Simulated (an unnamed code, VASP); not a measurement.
**Two plane-wave programs on CdSnO2**

```
Cd Sn O
1.0
     4.00520    0.00000    0.00000
     0.00000    4.00520    0.00000
     0.00000    0.00000    4.68900
Cd Sn O
1 1 2
Cartesian
  2.0026 2.0026 3.7095
  0.0000 0.0000 0.9895
  0.0000 2.0026 -0.0050
  2.0026 0.0000 -0.0050
```

Alike in both runs: functional PBE; k mesh 4 × 4 × 3; occupations gaussian, width 0.15 eV; no spin polarisation.

The unnamed code relaxed the structure, and its values are those at the end. VASP's run is a single point on that final structure, the one shown.

```csv
,VASP,unnamed code
version,VASP 6.6.1,unnamed code
potentials or method,"VASP PAW PBE potentials, release 64 (Cd_sv_GW, Sn_d, O)","scalar-relativistic, plane waves, PAW"
plane-wave cutoff (eV),700,420
valence electrons in the cell,46,46
```

The unnamed code gave:

| Quantity | Value |
| --- | --- |
| gap on the k mesh at the Fermi level (eV) | 1.13 |
| least direct gap on the mesh (eV) | 1.55 |
| pressure (GPa) | 0.2 |
| rms of the force components (eV/Å) | 0.011 |

Question: Which values does VASP return?

Answer: gap on the k mesh at the Fermi level (eV): 1.12; least direct gap on the mesh (eV): 1.55; pressure (GPa): 0.2; rms of the force components (eV/Å): 0.021.

The k mesh is coarse, so the values compare programs but aren't converged.

Cost of the runs:

|  | unnamed code | VASP |
| --- | --- | --- |
| wall time | 26 s | not given |
| run on | 1 thread | 1 core |
| processor | Intel Xeon Platinum 8259CL (Skylake/Cascade Lake) | AMD EPYC 7R13 (Zen 3) |
| launch command | `dft run input.yaml --threads 1 --pin off --max-ram 2560MiB --backend cpu --events-out ev --progress --plain --runs-dir out` | `mpirun -np 1 vasp_std > vasp.out` |

Each run was timed once on a host shared with other jobs, which can slow it. The unnamed code's time covers its whole relaxation, of 7 steps. The unnamed code was a development build.
